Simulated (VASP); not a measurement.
A run of VASP 6.6.1 is set up as follows.

Contents of INCAR:

```
PREC     = Accurate       # precision mode
ENCUT    = 520            # plane-wave cutoff, eV
EDIFF    = 1E-7           # SCF threshold, eV
ISMEAR   = 0              # smearing method
SIGMA    = 0.05           # smearing width, eV
LREAL    = F              # projectors in reciprocal space
LASPH    = T              # aspherical terms in the spheres
NELM     = 100            # most SCF steps
ALGO     = Normal         # electronic algorithm
ISIF     = 2              # what is computed and relaxed
LWAVE    = F              # write WAVECAR
LCHARG   = T              # write CHGCAR
LELF     = T              # ELF
LVHAR    = T            
NBANDS   = 28             # bands
```

The input KPOINTS:

```
regular mesh
0
Gamma
  8 8 6
```

Contents of POSCAR:

```
BiN
1.0
    4.0523051354      0.0000000000      0.0000000000
    0.0000000000      4.0523051354      0.0000000000
    0.0000000000      0.0000000000      5.3118893794
Bi N
2 2
Direct
    0.5000000000      0.0000000000      0.2086526736
    0.0000000000      0.5000000000      0.7913473264
    0.0000000000      0.0000000000      0.0000000000
    0.5000000000      0.5000000000      0.0000000000
```

Potentials or basis: VASP PAW LDA potentials, release 64 (Bi_d, N).

Launch:

```bash
$ cat potpaw_LDA.64/Bi_d/POTCAR potpaw_LDA.64/N/POTCAR > POTCAR
$ mpirun -np 1 vasp_std > vasp.out
```

Question: Predict the band gap on the k mesh.

Answer: Zero (bands 20 and 21 overlap by 0.33 eV).

Question: Predict the largest force.

Answer: 0.496 eV/Å.

Question: Predict the pressure.

Answer: -5.1 GPa.

Forces on the atoms (eV/Å):
```
Bi   0.000  0.000 -0.496
Bi   0.000  0.000  0.496
N    0.000  0.000  0.000
N    0.000  0.000  0.000
```

Caveat: the cell stands under tension; spin-orbit coupling is left out, which moves the levels of the heavy elements.

Timing: the LDA single point behind this (4 atoms in its input) took 2.4 min on one MPI rank of Intel Xeon Platinum 8488C (Sapphire Rapids). The host was shared with other jobs.
